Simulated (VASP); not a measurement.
# SnSe (Pnma) in VASP: single point with PBE

Aim: the single point of SnSe with PBE.

Everything below comes from runs of VASP 6.6.1. Logs are shortened: lines on timing, memory, paths and dates and some standing lists are left out, and cuts for length are marked.

**1. The cell of the first run**

The structure is orthorhombic, space group Pnma (No. 62). Conventional cell: a = 11.570 Å, b = 4.190 Å, c = 4.460 Å, α = 90.00°, β = 90.00°, γ = 90.00°. Sn (site symmetry m) has 6 Se at 2.77 to 3.47 Å and 2 Sn at 3.56 Å within 3.6 Å. Within 3.6 Å of Se (site symmetry m) lie 6 Sn at 2.77 to 3.47 Å.

**2. Single point, PBE**

The input, INCAR:

```
SYSTEM = SnSe
PREC = Accurate ; ENCUT = 520
EDIFF = 1E-6 ; ISMEAR = 0
SIGMA = 0.1 ; LREAL = .FALSE.
LASPH = .TRUE. ; NELM = 60
ALGO = Normal ; ISIF = 2
LWAVE = .FALSE. ; LCHARG = .FALSE.
GGA = PE ; NBANDS = 50
```

The input, KPOINTS:

```
regular mesh
0
G
  2 4 4
  0 0 0
```

The input, POSCAR:

```
SnSe
1.0
   11.5699996900      0.0000000000      0.0000000000
    0.0000000000      4.1900000600      0.0000000000
    0.0000000000      0.0000000000      4.4600000400
Sn Se
4 4
Direct
    0.1180000000      0.2500000000      0.1029999900
    0.8820000000      0.7500000000      0.8970000100
    0.3820000000      0.7500000000      0.6029999900
    0.6180000000      0.2500000000      0.3970000100
    0.8550000200      0.2500000000      0.4789999900
    0.1449999800      0.7500000000      0.5210000100
    0.6449999800      0.7500000000      0.9789999900
    0.3550000200      0.2500000000      0.0210000100
```

Potentials or basis: VASP PAW PBE potentials, release 64 (Sn_d, Se).

Started as:

```bash
cat potpaw_PBE.64/Sn_d/POTCAR potpaw_PBE.64/Se/POTCAR > POTCAR
mpirun -np 1 vasp_std > vasp.out
```

OUTCAR:

```text
SYSTEM = SnSe
   PREC = Accurate
   ENCUT = 520
   EDIFF = 1E-6
   ISMEAR = 0
   LREAL = .FALSE.
   LASPH = .TRUE.
   NELM = 60
   ISIF = 2
   GGA = PE

 ion  position               nearest neighbor table
   1  0.118  0.250  0.103-   8 2.77   6 2.82   6 2.82   2 3.56   2 3.56
   2  0.882  0.750  0.897-   7 2.77   5 2.82   5 2.82   1 3.56   1 3.56
   3  0.382  0.750  0.603-   6 2.77   8 2.82   8 2.82   4 3.56   4 3.56
   4  0.618  0.250  0.397-   5 2.77   7 2.82   7 2.82   3 3.56   3 3.56
   5  0.855  0.250  0.479-   4 2.77   2 2.82   2 2.82
   6  0.145  0.750  0.521-   3 2.77   1 2.82   1 2.82
   7  0.645  0.750  0.979-   2 2.77   4 2.82   4 2.82
   8  0.355  0.250  0.021-   1 2.77   3 2.82   3 2.82

  LATTYP: Found a simple orthorhombic cell.
 ALAT       =     4.1900000600
 B/A-ratio  =     1.0644391351
 C/A-ratio  =     2.7613364020

  Lattice vectors:

 A1 = (   0.0000000000,   4.1900000600,   0.0000000000)
 A2 = (   0.0000000000,   0.0000000000,   4.4600000400)
 A3 = (  11.5699996900,   0.0000000000,   0.0000000000)

Analysis of symmetry for initial positions (statically):
=====================================================================
 Subroutine PRICEL returns:
 Original cell was already a primitive cell.

 Routine SETGRP: Setting up the symmetry group for a
 simple orthorhombic supercell.

 Subroutine GETGRP returns: Found  8 space group operations
 (whereof  2 operations were pure point group operations)
 out of a pool of  8 trial point group operations.

The static configuration has the point symmetry S_2 .
 The point group associated with its full space group is D_2h.

Analysis of symmetry for dynamics (positions and initial velocities):
=====================================================================
 Subroutine PRICEL returns:
 Original cell was already a primitive cell.

 Routine SETGRP: Setting up the symmetry group for a
 simple orthorhombic supercell.

 Subroutine GETGRP returns: Found  8 space group operations
 (whereof  2 operations were pure point group operations)
 out of a pool of  8 trial point group operations.

The dynamic configuration has the point symmetry S_2 .
 The point group associated with its full space group is D_2h.

 Subroutine INISYM returns: Found  8 space group operations
 (whereof  2 operations are pure point group operations),
 and found     1 'primitive' translations

----------------------------------------------------------------------------------------

                                     Primitive cell

  volume of cell :     216.2132

  direct lattice vectors                    reciprocal lattice vectors
    11.569999690  0.000000000  0.000000000     0.086430426  0.000000000  0.000000000
     0.000000000  4.190000060  0.000000000     0.000000000  0.238663481  0.000000000
     0.000000000  0.000000000  4.460000040     0.000000000  0.000000000  0.224215245

  length of vectors
    11.569999690  4.190000060  4.460000040     0.086430426  0.238663481  0.224215245

  position of ions in fractional coordinates (direct lattice)
     0.118000000  0.250000000  0.102999990
     0.882000000  0.750000000  0.897000010
     0.382000000  0.750000000  0.602999990
     0.618000000  0.250000000  0.397000010
     0.855000020  0.250000000  0.478999990
     0.144999980  0.750000000  0.521000010
     0.644999980  0.750000000  0.978999990
     0.355000020  0.250000000  0.021000010

  ion indices of the primitive-cell ions
   primitive index   ion index
                 1           1
                 2           2
                 3           3
                 4           4
                 5           5
                 6           6
                 7           7
                 8           8

----------------------------------------------------------------------------------------

 KPOINTS: regular mesh

Automatic generation of k-mesh.
 Grid dimensions read from file:
 generate k-points for:    2    4    4

 Generating k-lattice:

  Cartesian coordinates                     Fractional coordinates (reciprocal lattice)
     0.043215213  0.000000000  0.000000000     0.500000000  0.000000000  0.000000000
     0.000000000  0.059665870  0.000000000     0.000000000  0.250000000  0.000000000
     0.000000000  0.000000000  0.056053811     0.000000000  0.000000000  0.250000000

  Length of vectors
     0.043215213  0.059665870  0.056053811

  Shift w.r.t. Gamma in fractional coordinates (k-lattice)
     0.000000000  0.000000000  0.000000000

 Subroutine IBZKPT returns following result:
 ===========================================

 Found     18 irreducible k-points:

 Following reciprocal coordinates:
            Coordinates               Weight
  0.000000  0.000000  0.000000      1.000000
  0.500000  0.000000  0.000000      1.000000
  0.000000  0.250000  0.000000      2.000000
  0.500000  0.250000  0.000000      2.000000
  0.000000  0.500000  0.000000      1.000000
  0.500000  0.500000  0.000000      1.000000
[... 10 lines left out ...]
  0.000000  0.500000  0.500000      1.000000
  0.500000  0.500000  0.500000      1.000000
   k-points           NKPTS =     18   k-points in BZ     NKDIM =     18   number of bands    NBANDS=     50
   number of dos      NEDOS =    301   number of ions     NIONS =      8
   total plane-waves  NPLWV = 103680
   dimension x,y,z NGX =    90 NGY =   32 NGZ =   36
   dimension x,y,z NGXF=   180 NGYF=   64 NGZF=   72
   ions per type =               4   4
   NGX,Y,Z   is equivalent  to a cutoff of  12.93, 12.70, 13.42 a.u.
   NGXF,Y,Z  is equivalent  to a cutoff of  25.86, 25.39, 26.84 a.u.
 SYSTEM =  SnSe
   PREC   = accura    normal or accurate (medium, high low for compatibility)
   ISTART =      0    job   : 0-new  1-cont  2-samecut
   ICHARG =      2    charge: 1-file 2-atom 10-const
   ISPIN  =      1    spin polarized calculation?
   LNONCOLLINEAR =      F non collinear calculations
   LSORBIT =      F    spin-orbit coupling
   LASPH  =      T    aspherical Exc in radial PAW
   ENCUT  =  520.0 eV  38.22 Ry    6.18 a.u.  21.51  7.79  8.29*2*pi/ulx,y,z
   NELM   =     60;   NELMIN=  2; NELMDL= -5     # of ELM steps
   EDIFF  = 0.1E-05   stopping-criterion for ELM
   LREAL  =      F    real-space projection
   EDIFFG = 0.1E-04   stopping-criterion for IOM
   NSW    =      0    number of steps for IOM
   IBRION =     -1    ionic relax: 0-MD 1-quasi-New 2-CG
   NFREE  =      0    steps in history (QN), initial steepest desc. (CG)
   ISIF   =      2    stress and relaxation
   ISYM   =      2    0-nonsym 1-usesym 2-fastsym
   POTIM  = 0.5000    time-step for ionic-motion
   TEBEG  =    0.0;   TEEND  =   0.0 temperature during run
   PSTRESS=    0.0 pullay stress
   NELECT =      80.0000    total number of electrons
   NUPDOWN=      -1.0000    fix difference up-down
   EMIN   =  10.00;   EMAX   =-10.00  energy-range for DOS
   EFERMI =   0.00;   METHOD = LEGACY
   ISMEAR =     0;   SIGMA  =   0.10  broadening in eV -4-tet -1-fermi 0-gaus
   EFERMI_NEDOS =   21; number of points for ismear=-14 and -15
   IALGO  =     38    algorithm
   IMIX   =      4    mixing-type and parameters
     AMIX     =   0.40;   BMIX     =  1.00
     AMIX_MAG =   1.60;   BMIX_MAG =  1.00
  volume/ion in A,a.u.               =      27.03       182.38
  Fermi-wavevector in a.u.,A,eV,Ry     =   1.175287  2.220971 18.793734  1.381300
  Thomas-Fermi vector in A             =   2.311671
   LORBIT       =      0    0 simple, 1 ext, 2 COOP (PROOUT), +10 PAW based schemes
   GGA     = PE    functional components
   LHFCALC =     F    Hartree Fock is set to
   AEXX    =    0.0000 exact exchange contribution
   IVDW    =     0    specifies the selected vdW correction
   LEPSILON=     F    determine dielectric tensor
   LRPA    =     F    only Hartree local field effects (RPA)
 non-spin polarized calculation
 Gauss-broadening in eV      SIGMA  =   0.10
  energy-cutoff  :      520.00
  volume of cell :      216.21
 maximum number of plane-waves:      5868
 NGX is ok and might be reduce to    90

 number of electron      79.9999995 magnetization

 Free energy of the ion-electron system (eV)
  ---------------------------------------------------
  ext. energy  EPLUGINS =         0.00000000
  ---------------------------------------------------
  free energy    TOTEN  =       -32.87566277 eV

  energy without entropy =      -32.87566277  energy(sigma->0) =      -32.87566277

 E-fermi :   5.5175     XC(G=0):  -9.6488

 val. band max:        5.0455589245   @ k =   0.5000   0.0000   0.5000
 cond. band min:       5.9672453990   @ k =   0.0000   0.0000   0.0000
 fundamental gap:      0.9216864745
 Fermi energy:         5.5174751664

 k-point     1 :       0.0000    0.0000    0.0000
  band No.  band energies     occupation
      1     -16.0372      2.00000
      2     -16.0258      2.00000
      3     -16.0236      2.00000
      4     -16.0203      2.00000
      5     -16.0194      2.00000
      6     -16.0163      2.00000
[... 42 lines left out ...]
     49       9.9180      0.00000
     50       9.9657      0.00000

 k-point     2 :       0.5000    0.0000    0.0000
  band No.  band energies     occupation
      1     -16.0322      2.00000
      2     -16.0322      2.00000
      3     -16.0221      2.00000
      4     -16.0221      2.00000
      5     -16.0183      2.00000
      6     -16.0183      2.00000
[... 42 lines left out ...]
     49      10.1802      0.00000
     50      10.1803      0.00000

 k-point     3 :       0.0000    0.2500    0.0000
  band No.  band energies     occupation
      1     -16.0260      2.00000
      2     -16.0252      2.00000
      3     -16.0233      2.00000
      4     -16.0203      2.00000
      5     -16.0173      2.00000
      6     -16.0156      2.00000
[... 784 lines left out ...]
     49      10.8792      0.00000
     50      10.8795      0.00000

 k-point    18 :       0.5000    0.5000    0.5000
  band No.  band energies     occupation
      1     -16.0372      2.00000
      2     -16.0372      2.00000
      3     -16.0372      2.00000
      4     -16.0372      2.00000
      5     -16.0103      2.00000
      6     -16.0103      2.00000
[... 42 lines left out ...]
     49      11.7717      0.00000
     50      11.7721      0.00000

------------------------ aborting loop because EDIFF is reached ----------------------------------------

  FORCE on cell =-STRESS in cart. coord.  units (eV):
  Direction    XX          YY          ZZ          XY          YZ          ZX
  --------------------------------------------------------------------------------------
  -------------------------------------------------------------------------------------
  Total        2.5322764      1.5330036      1.0578432      0.0000000     -0.0000000      0.0000000
  in kB       18.7646062     11.3598215      7.8388008      0.0000000     -0.0000000      0.0000000
  external PRESSURE =      12.6544095 kB  Pullay stress =       0.0000000 kB

 VOLUME and BASIS-vectors are now :
 -----------------------------------------------------------------------------
  energy-cutoff  :      520.00
  volume of cell :      216.21
      direct lattice vectors                 reciprocal lattice vectors
    11.569999690  0.000000000  0.000000000     0.086430426  0.000000000  0.000000000
     0.000000000  4.190000060  0.000000000     0.000000000  0.238663481  0.000000000
     0.000000000  0.000000000  4.460000040     0.000000000  0.000000000  0.224215245

 POSITION                                       TOTAL-FORCE (eV/Angst)
 -----------------------------------------------------------------------------------
      1.36526      1.04750      0.45938         0.018643      0.000000      0.012197
     10.20474      3.14250      4.00062        -0.018643     -0.000000     -0.012197
      4.41974      3.14250      2.68938        -0.018643     -0.000000      0.012197
      7.15026      1.04750      1.77062         0.018643      0.000000     -0.012197
      9.89235      1.04750      2.13634         0.068115      0.000000      0.017143
      1.67765      3.14250      2.32366        -0.068115     -0.000000     -0.017143
      7.46265      3.14250      4.36634        -0.068115      0.000000      0.017143
      4.10735      1.04750      0.09366         0.068115     -0.000000     -0.017143
 -----------------------------------------------------------------------------------
    total drift:                                0.000000      0.000000      0.000000

  FREE ENERGIE OF THE ION-ELECTRON SYSTEM (eV)
  ---------------------------------------------------
  free  energy   TOTEN  =       -32.8756627658 eV

  energy  without entropy=      -32.8756627658  energy(sigma->0) =      -32.87566277
```

Run time: 3 min. Hardware: 1 thread of Intel Xeon Platinum 8259CL at 2.50GHz (Skylake/Cascade Lake), shared host; peak memory 0.39 GiB.

What came out:

| Quantity | Value |
| --- | --- |
| Free energy | -32.8757 eV |
| Pressure | 1.3 GPa |
| Largest force | 0.070 eV/Å |
| Band gap on the k mesh | 0.92 eV (least direct gap 1.16 eV) |

Forces on the atoms (eV/Å):
```
Sn   0.019  0.000  0.012
Sn  -0.019  0.000 -0.012
Sn  -0.019  0.000  0.012
Sn   0.019  0.000 -0.012
Se   0.068  0.000  0.017
Se  -0.068  0.000 -0.017
Se  -0.068  0.000  0.017
Se   0.068  0.000 -0.017
```

Caveat: spin-orbit coupling is left out, which moves the levels of the heavy elements. A k mesh can miss the band edges.
